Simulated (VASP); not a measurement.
## Hg: single point with PBE+D3(BJ)

Hg:

```
Hg
1.0
     3.46181    0.00000    0.00000
    -1.73090    2.99802    0.00000
     0.00000    0.00000    5.48755
Hg
2
Direct
  0.72067 0.65633 0.30000
  0.38733 0.98967 0.80000
```

| Item | Value |
| --- | --- |
| Program | VASP 6.6.1 |
| Task | single point |
| Functional | PBE |
| Dispersion | D3(BJ) |
| Potentials or basis | VASP PAW PBE potentials, release 64 (Hg) |
| Cutoff | 500 eV |
| k mesh | 6 × 6 × 4 |
| Occupations | gaussian, width 0.1 eV |
| Spin | no spin polarisation |
| Dipole correction | no |
| Charge | -0.1 |
| Further INCAR settings | ALGO = Normal; EDIFF = 1e-06; NBANDS = 19; NELECT = 24.1 |

* Dispersion energy per atom: -0.368 eV

Levels at points of the mesh, in eV from the Fermi level:
| k point | band 9 | band 10 | band 11 | band 12 | band 13 | band 14 | band 15 | band 16 |
| --- | --- | --- | --- | --- | --- | --- | --- | --- |
| (0.00, 0.00, 0.00) | -6.24 | -5.73 | -5.73 | -1.68 | -0.75 | 10.63 | 10.63 | 12.31 |
| (0.50, 0.00, 0.00) | -5.65 | -5.64 | -2.63 | -2.04 | 2.16 | 2.98 | 3.81 | 6.19 |
| (0.00, 0.00, 0.50) | -5.88 | -5.88 | -5.85 | -5.85 | 6.20 | 6.20 | 11.64 | 11.64 |
| (0.50, 0.00, 0.50) | -5.67 | -5.67 | -1.52 | -1.52 | -0.07 | -0.07 | 8.07 | 8.07 |

Run time: 25 s on 1 thread of Intel(R) Xeon(R) Platinum 8259CL CPU @ 2.50GHz (Skylake/Cascade Lake), with other jobs on the host, peak memory 0.18 GiB.

Caveat: the cell carries a net charge on a neutralising background, which shifts energy and pressure; the cell is charged against a uniform background, so pressure and absolute levels hang on convention; spin-orbit coupling is left out, which moves the levels of the heavy elements.
